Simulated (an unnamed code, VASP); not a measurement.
HfO2: VASP beside the unnamed code

```xyz
6
Lattice="4.8813 0.0000 0.0000 0.0000 4.8813 0.0000 0.0000 0.0000 3.2380" Properties=species:S:1:pos:R:3 pbc="T T T"
Hf   -0.2440   -0.2440   -0.3450
Hf    2.4406    2.4406    1.6190
O     0.9511    3.9302    1.6190
O     1.4896    1.4896    0.0000
O     3.3917    3.3917    0.0000
O     3.9302    0.9511    1.6190
```

Alike in both runs: task single point; functional PBE; k mesh 6 × 6 × 8; occupations gaussian, width 0.05 eV; no spin polarisation.

|  | VASP | unnamed code |
| --- | --- | --- |
| version | VASP 6.6.1 | unnamed code |
| potentials or method | VASP PAW PBE potentials, release 64 (Hf_pv, O) | scalar-relativistic, plane waves, PAW |
| plane-wave cutoff (eV) | 520 | 420 |
| valence electrons in the cell | 44 | 76 |

VASP gave:

- gap on the k mesh at the Fermi level (eV): 3.21
- least direct gap on the mesh (eV): 3.21
- pressure (GPa): 10.9
- traceless stress, the component that is largest in VASP (GPa): 7.92
- rms of the force components (eV/Å): 2.733

**Question.** Which values does the unnamed code return?

**Answer.** gap on the k mesh at the Fermi level (eV): 3.25; least direct gap on the mesh (eV): 3.25; pressure (GPa): 13.4; traceless stress, the component that is largest in VASP (GPa): 7.89; rms of the force components (eV/Å): 2.737.

Atom by atom the forces differ by 0.038 eV/Å (rms over components). With one functional, cell and mesh, what is left measures potentials, basis and numerics. VASP's potentials hold 44 valence electrons a cell and the unnamed code's 76, so a difference there can come from the potentials and not from the codes.

Neither program's run includes spin-orbit coupling.

Run times:

|  | VASP | unnamed code |
| --- | --- | --- |
| wall time | not given | 41 s |
| run on | 1 core | 2 threads |
| processor | AMD EPYC 9R45 (Zen 5) | Arm Neoverse N1 |
| launch command | `mpirun -np 1 vasp_std > vasp.out` | `dft run input.yaml --threads 2 --pin off --max-ram 4096MiB --backend cpu --events-out ev --progress --plain --runs-dir out` |

Each run was timed once on a shared host, so it is rough. A run may also have computed things that aren't shown. The unnamed code was a development build.
